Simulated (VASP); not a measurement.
# CuO2 (Cmcm) in VASP: a series of runs

CuO2 is run at these levels: PBE; tasks: single point.

All numbers are computed with VASP 6.6.1; they aren't measurements. Logs are shortened: lines on timing, memory, paths and dates and some standing lists are left out, and cuts for length are marked.

### Step 1. The cell of the first run

It takes space group Cmcm (No. 63, orthorhombic). The conventional cell has a = 2.862 Å, b = 10.559 Å, c = 4.401 Å, α = 90.00°, β = 90.00°, γ = 90.00°. Within 2.5 Å of Cu (site symmetry m2m) lie 6 O at 1.88 to 2.25 Å. Within 2.6 Å of O (site symmetry m2m) lie 2 Cu at 1.88 Å and 3 O at 2.45 to 2.51 Å. O (site symmetry m2m) has 4 Cu at 1.92 to 2.25 Å and 1 O at 2.51 Å within 2.6 Å.

### Step 2. Single point, PBE

INCAR

```
PREC = Accurate
ENCUT = 520
EDIFF = 1E-6
ISMEAR = 0
SIGMA = 0.1
LREAL = False
LASPH = True
NELM = 60
ALGO = Normal
ISIF = 2
LWAVE = False
LCHARG = False
GGA = PE
NBANDS = 32
```

KPOINTS

```
Automatic mesh
0
Gamma
  14 14 8
```

POSCAR

```
CuO2
1.0
    1.4312041712     -5.2793173240      0.0000000000
    1.4312041712      5.2793173240      0.0000000000
    0.0000000000      0.0000000000      4.4005808704
Cu O
2 4
Direct
    0.8327470000      0.1672530000      0.2500000000
    0.1672530000      0.8327470000      0.7500000000
    0.4485140000      0.5514860000      0.2500000000
    0.5514860000      0.4485140000      0.7500000000
    0.2110300000      0.7889700000      0.2500000000
    0.7889700000      0.2110300000      0.7500000000
```

Potentials or basis: VASP PAW PBE potentials, release 64 (Cu, O).

Started as:

```
$ cat potpaw_PBE.64/Cu/POTCAR potpaw_PBE.64/O/POTCAR > POTCAR
$ mpirun -np 1 vasp_std > vasp.out
```

OUTCAR:

```text
PREC = Accurate
   ENCUT = 520
   EDIFF = 1E-6
   ISMEAR = 0
   LREAL = False
   LASPH = True
   NELM = 60
   ISIF = 2
   GGA = PE

 ion  position               nearest neighbor table
   1  0.833  0.167  0.250-   3 1.88   3 1.88   5 1.92   5 1.92   6 2.25   6 2.25
   2  0.167  0.833  0.750-   4 1.88   4 1.88   6 1.92   6 1.92   5 2.25   5 2.25
   3  0.449  0.551  0.250-   1 1.88   1 1.88
   4  0.551  0.449  0.750-   2 1.88   2 1.88
   5  0.211  0.789  0.250-   1 1.92   1 1.92   2 2.25   2 2.25
   6  0.789  0.211  0.750-   2 1.92   2 1.92   1 2.25   1 2.25

  LATTYP: Found a base centered orthorhombic cell.
 ALAT       =     2.8624083424
 B/A-ratio  =     3.6887241040
 C/A-ratio  =     1.5373700549

  Lattice vectors:

 A1 = (   1.4312041712,  -5.2793173240,   0.0000000000)
 A2 = (   1.4312041712,   5.2793173240,   0.0000000000)
 A3 = (   0.0000000000,   0.0000000000,   4.4005808704)

Analysis of symmetry for initial positions (statically):
=====================================================================
 Subroutine PRICEL returns:
 Original cell was already a primitive cell.

 Routine SETGRP: Setting up the symmetry group for a
 base centered orthorhombic supercell.

 Subroutine GETGRP returns: Found  8 space group operations
 (whereof  4 operations were pure point group operations)
 out of a pool of  8 trial point group operations.

The static configuration has the point symmetry C_2h.
 The point group associated with its full space group is D_2h.

Analysis of symmetry for dynamics (positions and initial velocities):
=====================================================================
 Subroutine PRICEL returns:
 Original cell was already a primitive cell.

 Routine SETGRP: Setting up the symmetry group for a
 base centered orthorhombic supercell.

 Subroutine GETGRP returns: Found  8 space group operations
 (whereof  4 operations were pure point group operations)
 out of a pool of  8 trial point group operations.

The dynamic configuration has the point symmetry C_2h.
 The point group associated with its full space group is D_2h.

 Subroutine INISYM returns: Found  8 space group operations
 (whereof  4 operations are pure point group operations),
 and found     1 'primitive' translations

----------------------------------------------------------------------------------------

                                     Primitive cell

  volume of cell :      66.4997

  direct lattice vectors                    reciprocal lattice vectors
     1.431204171 -5.279317324  0.000000000     0.349356165 -0.094709215  0.000000000
     1.431204171  5.279317324  0.000000000     0.349356165  0.094709215  0.000000000
     0.000000000  0.000000000  4.400580870     0.000000000  0.000000000  0.227242728

  length of vectors
     5.469875390  5.469875390  4.400580870     0.361966249  0.361966249  0.227242728

  position of ions in fractional coordinates (direct lattice)
     0.832747000  0.167253000  0.250000000
     0.167253000  0.832747000  0.750000000
     0.448514000  0.551486000  0.250000000
     0.551486000  0.448514000  0.750000000
     0.211030000  0.788970000  0.250000000
     0.788970000  0.211030000  0.750000000

  ion indices of the primitive-cell ions
   primitive index   ion index
                 1           1
                 2           2
                 3           3
                 4           4
                 5           5
                 6           6

----------------------------------------------------------------------------------------

 KPOINTS: Automatic mesh

Automatic generation of k-mesh.
 Grid dimensions read from file:
 generate k-points for:   14   14    8

 Generating k-lattice:

  Cartesian coordinates                     Fractional coordinates (reciprocal lattice)
     0.024954012 -0.006764944  0.000000000     0.071428571  0.000000000  0.000000000
     0.024954012  0.006764944  0.000000000     0.000000000  0.071428571  0.000000000
     0.000000000  0.000000000  0.028405341     0.000000000  0.000000000  0.125000000

  Length of vectors
     0.025854732  0.025854732  0.028405341

  Shift w.r.t. Gamma in fractional coordinates (k-lattice)
     0.000000000  0.000000000  0.000000000

 Subroutine IBZKPT returns following result:
 ===========================================

 Found    285 irreducible k-points:

 Following reciprocal coordinates:
            Coordinates               Weight
  0.000000  0.000000  0.000000      1.000000
  0.071429  0.000000  0.000000      4.000000
  0.142857 -0.000000  0.000000      4.000000
  0.214286  0.000000  0.000000      4.000000
  0.285714  0.000000  0.000000      4.000000
  0.357143 -0.000000  0.000000      4.000000
[... 16 lines left out ...]
  0.214286  0.142857  0.000000      4.000000
  0.285714  0.142857  0.000000      4.000000
 [... further k-points ...]
   k-points           NKPTS =    285   k-points in BZ     NKDIM =    285   number of bands    NBANDS=     32
   number of dos      NEDOS =    301   number of ions     NIONS =      6
   total plane-waves  NPLWV =  63504
   dimension x,y,z NGX =    42 NGY =   42 NGZ =   36
   dimension x,y,z NGXF=    84 NGYF=   84 NGZF=   72
   ions per type =               2   4
   NGX,Y,Z   is equivalent  to a cutoff of  12.77, 12.77, 13.60 a.u.
   NGXF,Y,Z  is equivalent  to a cutoff of  25.53, 25.53, 27.20 a.u.
 SYSTEM =  unknown system
   PREC   = accura    normal or accurate (medium, high low for compatibility)
   ISTART =      0    job   : 0-new  1-cont  2-samecut
   ICHARG =      2    charge: 1-file 2-atom 10-const
   ISPIN  =      1    spin polarized calculation?
   LNONCOLLINEAR =      F non collinear calculations
   LSORBIT =      F    spin-orbit coupling
   LASPH  =      T    aspherical Exc in radial PAW
   ENCUT  =  520.0 eV  38.22 Ry    6.18 a.u.  10.17 10.17  8.18*2*pi/ulx,y,z
   NELM   =     60;   NELMIN=  2; NELMDL= -5     # of ELM steps
   EDIFF  = 0.1E-05   stopping-criterion for ELM
   LREAL  =      F    real-space projection
   EDIFFG = 0.1E-04   stopping-criterion for IOM
   NSW    =      0    number of steps for IOM
   IBRION =     -1    ionic relax: 0-MD 1-quasi-New 2-CG
   NFREE  =      0    steps in history (QN), initial steepest desc. (CG)
   ISIF   =      2    stress and relaxation
   ISYM   =      2    0-nonsym 1-usesym 2-fastsym
   POTIM  = 0.5000    time-step for ionic-motion
   TEBEG  =    0.0;   TEEND  =   0.0 temperature during run
   PSTRESS=    0.0 pullay stress
   NELECT =      46.0000    total number of electrons
   NUPDOWN=      -1.0000    fix difference up-down
   EMIN   =  10.00;   EMAX   =-10.00  energy-range for DOS
   EFERMI =   0.00;   METHOD = LEGACY
   ISMEAR =     0;   SIGMA  =   0.10  broadening in eV -4-tet -1-fermi 0-gaus
   EFERMI_NEDOS =   21; number of points for ismear=-14 and -15
   IALGO  =     38    algorithm
   IMIX   =      4    mixing-type and parameters
     AMIX     =   0.40;   BMIX     =  1.00
     AMIX_MAG =   1.60;   BMIX_MAG =  1.00
  volume/ion in A,a.u.               =      11.08        74.79
  Fermi-wavevector in a.u.,A,eV,Ry     =   1.447841  2.736023 28.521140  2.096245
  Thomas-Fermi vector in A             =   2.565750
   LORBIT       =      0    0 simple, 1 ext, 2 COOP (PROOUT), +10 PAW based schemes
   GGA     = PE    functional components
   LHFCALC =     F    Hartree Fock is set to
   AEXX    =    0.0000 exact exchange contribution
   IVDW    =     0    specifies the selected vdW correction
   LEPSILON=     F    determine dielectric tensor
   LRPA    =     F    only Hartree local field effects (RPA)
 non-spin polarized calculation
 Gauss-broadening in eV      SIGMA  =   0.10
  energy-cutoff  :      520.00
  volume of cell :       66.50
 maximum number of plane-waves:      1814
 NGX is ok and might be reduce to    42

 number of electron      45.9999995 magnetization

 Free energy of the ion-electron system (eV)
  ---------------------------------------------------
  ext. energy  EPLUGINS =         0.00000000
  ---------------------------------------------------
  free energy    TOTEN  =       -27.34363230 eV

  energy without entropy =      -27.31755208  energy(sigma->0) =      -27.33059219

 E-fermi :   2.1142     XC(G=0): -10.7341

 val. band max:        2.1058278166   @ k =  -0.0714   0.0714   0.3750
 cond. band min:       2.1156415454   @ k =   0.2857   0.0000   0.2500
 fundamental gap:      0.0098137287
 Fermi energy:         2.1142423975

 k-point     1 :       0.0000    0.0000    0.0000
  band No.  band energies     occupation
      1     -16.7450      2.00000
      2     -15.3597      2.00000
      3     -15.2355      2.00000
      4     -14.6436      2.00000
      5      -3.7136      2.00000
      6      -3.5220      2.00000
[... 24 lines left out ...]
     31      13.8476      0.00000
     32      14.8307      0.00000

 k-point     2 :       0.0714    0.0000    0.0000
  band No.  band energies     occupation
      1     -16.7021      2.00000
      2     -15.3515      2.00000
      3     -15.2217      2.00000
      4     -14.6440      2.00000
      5      -3.6847      2.00000
      6      -3.4659      2.00000
[... 24 lines left out ...]
     31      14.0064      0.00000
     32      14.7970      0.00000

 k-point     3 :       0.1429   -0.0000    0.0000
  band No.  band energies     occupation
      1     -16.5777      2.00000
      2     -15.3311      2.00000
      3     -15.1829      2.00000
      4     -14.6437      2.00000
      5      -3.5999      2.00000
      6      -3.3227      2.00000
[... 24 lines left out ...]
     31      14.4415      0.00000
     32      14.6998      0.00000

 k-point     4 :       0.2143    0.0000    0.0000
  band No.  band energies     occupation
      1     -16.3849      2.00000
      2     -15.3062      2.00000
      3     -15.1331      2.00000
      4     -14.6387      2.00000
      5      -3.4776      2.00000
      6      -3.1992      2.00000
[... 654 lines left out ...]
     31      14.7923      0.00000
     32      15.4638      0.00000

 k-point    23 :       0.2143    0.1429    0.0000
  band No.  band energies     occupation
      1     -15.9201      2.00000
      2     -15.1818      2.00000
      3     -15.1477      2.00000
      4     -14.6033      2.00000
      5      -3.2287      2.00000
      6      -2.9883      2.00000
[... 24 lines left out ...]
     31      15.3959      0.00000
     32      15.5575      0.00000

 k-point    24 :       0.2857    0.1429    0.0000
  band No.  band energies     occupation
      1     -15.6830      2.00000
      2     -15.2406      2.00000
      3     -15.1493      2.00000
      4     -14.5724      2.00000
      5      -3.3627      2.00000
      6      -3.2806      2.00000
[... 24 lines left out ...]
     31      15.4619      0.00000
     32      15.7099      0.00000

 [... further k-points ...]

------------------------ aborting loop because EDIFF is reached ----------------------------------------

  FORCE on cell =-STRESS in cart. coord.  units (eV):
  Direction    XX          YY          ZZ          XY          YZ          ZX
  --------------------------------------------------------------------------------------
  -------------------------------------------------------------------------------------
  Total       -3.1716135     -2.5580096     -1.8582516      0.0000000     -0.0000000      0.0000000
  in kB      -76.4137441    -61.6301729    -44.7708917      0.0000000     -0.0000000      0.0000000
  external PRESSURE =     -60.9382696 kB  Pullay stress =       0.0000000 kB

 VOLUME and BASIS-vectors are now :
 -----------------------------------------------------------------------------
  energy-cutoff  :      520.00
  volume of cell :       66.50
      direct lattice vectors                 reciprocal lattice vectors
     1.431204171 -5.279317324  0.000000000     0.349356165 -0.094709215  0.000000000
     1.431204171  5.279317324  0.000000000     0.349356165  0.094709215  0.000000000
     0.000000000  0.000000000  4.400580870     0.000000000  0.000000000  0.227242728

 POSITION                                       TOTAL-FORCE (eV/Angst)
 -----------------------------------------------------------------------------------
      1.43120     -3.51335      1.10015         0.000000      0.007173     -0.000000
      1.43120      3.51335      3.30044         0.000000     -0.007173      0.000000
      1.43120      0.54362      1.10015         0.000000      0.284758     -0.000000
      1.43120     -0.54362      3.30044         0.000000     -0.284758      0.000000
      1.43120      3.05113      1.10015         0.000000     -0.524898      0.000000
      1.43120     -3.05113      3.30044         0.000000      0.524898      0.000000
 -----------------------------------------------------------------------------------
    total drift:                                0.000000      0.000000     -0.000000

  FREE ENERGIE OF THE ION-ELECTRON SYSTEM (eV)
  ---------------------------------------------------
  free  energy   TOTEN  =       -27.3436322980 eV

  energy  without entropy=      -27.3175520843  energy(sigma->0) =      -27.33059219
```

Wall time 20 min (1 thread of Intel Xeon Platinum 8259CL at 2.50GHz (Skylake/Cascade Lake), shared host); peak memory 0.59 GiB.

Results:

```yaml
Free_energy: -27.3436 eV
Pressure: -6.1 GPa
Largest_force: 0.525 eV/Å
Band_gap_on_the_k_mesh: zero (bands 23 and 24 overlap by 0.45 eV)
```

Forces on the atoms (eV/Å):
```
Cu   0.000  0.007  0.000
Cu   0.000 -0.007  0.000
O    0.000  0.285  0.000
O    0.000 -0.285  0.000
O    0.000 -0.525  0.000
O    0.000  0.525  0.000
```

Levels at points of the mesh, in eV from the Fermi level:
| k point | band 19 | band 20 | band 21 | band 22 | band 23 | band 24 | band 25 | band 26 | band 27 | band 28 |
| --- | --- | --- | --- | --- | --- | --- | --- | --- | --- | --- |
| (0.00, 0.00, 0.00) | -1.36 | -1.22 | -1.04 | -1.02 | -0.56 | -0.07 | 0.93 | 1.19 | 5.79 | 9.96 |
| (0.50, 0.00, 0.00) | -2.14 | -1.84 | -1.77 | -1.66 | -1.28 | 0.33 | 0.58 | 0.67 | 9.87 | 10.22 |
| (0.50, 0.50, 0.00) | -1.86 | -1.43 | -1.18 | -1.10 | -0.96 | 0.35 | 1.06 | 1.19 | 7.25 | 8.22 |
| (0.00, 0.00, 0.50) | -1.58 | -1.58 | -0.93 | -0.93 | 0.26 | 0.26 | 1.06 | 1.06 | 8.32 | 8.32 |
| (0.50, 0.00, 0.50) | -2.70 | -2.70 | -0.75 | -0.75 | 0.25 | 0.25 | 0.72 | 0.72 | 9.96 | 9.96 |
| (0.50, 0.50, 0.50) | -1.80 | -1.80 | -0.51 | -0.51 | 0.05 | 0.05 | 1.15 | 1.15 | 9.07 | 9.07 |

Caveat: the cell stands under tension; semilocal functionals often make such compounds metallic where correlation or magnetic order opens a gap, which also shifts bond lengths.

### Step 3. Single point, PBE

This run uses another cell than the first one, of 11.72 Å³/atom.

Changes to INCAR since step 2:

```diff
@@ -2,3 +2,3 @@
 ENCUT = 520
-EDIFF = 1E-6
+EDIFF = 1E-7
 ISMEAR = 0
```

KPOINTS is that of step 2.

Changes to POSCAR since step 2:

```diff
@@ -2,5 +2,5 @@
 1.0
-    1.4312041712     -5.2793173240      0.0000000000
-    1.4312041712      5.2793173240      0.0000000000
-    0.0000000000      0.0000000000      4.4005808704
+    1.4582143753     -5.3789505148      0.0000000000
+    1.4582143753      5.3789505148      0.0000000000
+    0.0000000000      0.0000000000      4.4836302282
 Cu O
```

Potentials or basis: VASP PAW PBE potentials, release 64 (Cu, O).

Started as:

```
$ cat potpaw_PBE.64/Cu/POTCAR potpaw_PBE.64/O/POTCAR > POTCAR
$ mpirun -np 1 vasp_std > vasp.out
```

OUTCAR:

```text
PREC = Accurate
   ENCUT = 520
   EDIFF = 1E-7
   ISMEAR = 0
   LREAL = False
   LASPH = True
   NELM = 60
   ISIF = 2
   GGA = PE

 ion  position               nearest neighbor table
   1  0.833  0.167  0.250-   3 1.92   3 1.92   5 1.96   5 1.96   6 2.29   6 2.29
   2  0.167  0.833  0.750-   4 1.92   4 1.92   6 1.96   6 1.96   5 2.29   5 2.29
   3  0.449  0.551  0.250-   1 1.92   1 1.92
   4  0.551  0.449  0.750-   2 1.92   2 1.92
   5  0.211  0.789  0.250-   1 1.96   1 1.96   2 2.29   2 2.29
   6  0.789  0.211  0.750-   2 1.96   2 1.96   1 2.29   1 2.29
[... 1051 lines left out ...]
  -------------------------------------------------------------------------------------
  Total       -6.8910042     -5.5692717     -3.6385598      0.0000000      0.0000000      0.0000000
  in kB     -156.9691798   -126.8616279    -82.8822237      0.0000000      0.0000000      0.0000000
  external PRESSURE =    -122.2376771 kB  Pullay stress =       0.0000000 kB

 VOLUME and BASIS-vectors are now :
 -----------------------------------------------------------------------------
  energy-cutoff  :      520.00
  volume of cell :       70.34
      direct lattice vectors                 reciprocal lattice vectors
     1.458214375 -5.378950515  0.000000000     0.342885112 -0.092954936  0.000000000
     1.458214375  5.378950515  0.000000000     0.342885112  0.092954936  0.000000000
     0.000000000  0.000000000  4.483630228     0.000000000  0.000000000  0.223033557

 POSITION                                       TOTAL-FORCE (eV/Angst)
 -----------------------------------------------------------------------------------
      1.45821     -3.57966      1.12091         0.000000      0.052091      0.000000
      1.45821      3.57966      3.36272         0.000000     -0.052091      0.000000
      1.45821      0.55388      1.12091         0.000000      0.750278     -0.000000
      1.45821     -0.55388      3.36272         0.000000     -0.750278      0.000000
      1.45821      3.10871      1.12091         0.000000     -0.954974     -0.000000
      1.45821     -3.10871      3.36272         0.000000      0.954974      0.000000
 -----------------------------------------------------------------------------------
    total drift:                               -0.000000      0.000000     -0.000000

  FREE ENERGIE OF THE ION-ELECTRON SYSTEM (eV)
  ---------------------------------------------------
  free  energy   TOTEN  =       -27.1259235587 eV

  energy  without entropy=      -27.0979528555  energy(sigma->0) =      -27.11193821
```

stdout:

```text
POSCAR found type information on POSCAR CuO
 POSCAR found :  2 types and       6 ions
 scaLAPACK will be used
 LDA part: xc-table for (Slater+PW92), standard interpolation
 POSCAR, INCAR and KPOINTS ok, starting setup
 FFT: planning ... GRIDC
 FFT: planning ... GRID_SOFT
 FFT: planning ... GRID
 WAVECAR not read
 entering main loop
```

It took 22 min on 1 thread of Intel Xeon Platinum 8259CL at 2.50GHz (Skylake/Cascade Lake), shared host; peak memory 0.61 GiB.

Results:

* Free energy: -27.1259 eV
* Pressure: -12.2 GPa
* Largest force: 0.955 eV/Å
* Band gap on the k mesh: zero (bands 23 and 24 overlap by 0.41 eV)

Forces in eV/Å, atoms in the order of the input:
```
Cu   0.000  0.052  0.000
Cu   0.000 -0.052  0.000
O    0.000  0.750  0.000
O    0.000 -0.750  0.000
O    0.000 -0.955  0.000
O    0.000  0.955  0.000
```

Stress tensor (GPa, compression positive):
```
-15.70   0.00   0.00
  0.00 -12.69   0.00
  0.00   0.00  -8.29
```

Caveat: the stress differs along the axes, from -16 to -8 GPa; semilocal functionals often make such compounds metallic where correlation or magnetic order opens a gap, which also shifts bond lengths. With open d or f shells a metallic result of PBE can be an artefact of self-interaction; +U or a hybrid may open a gap.
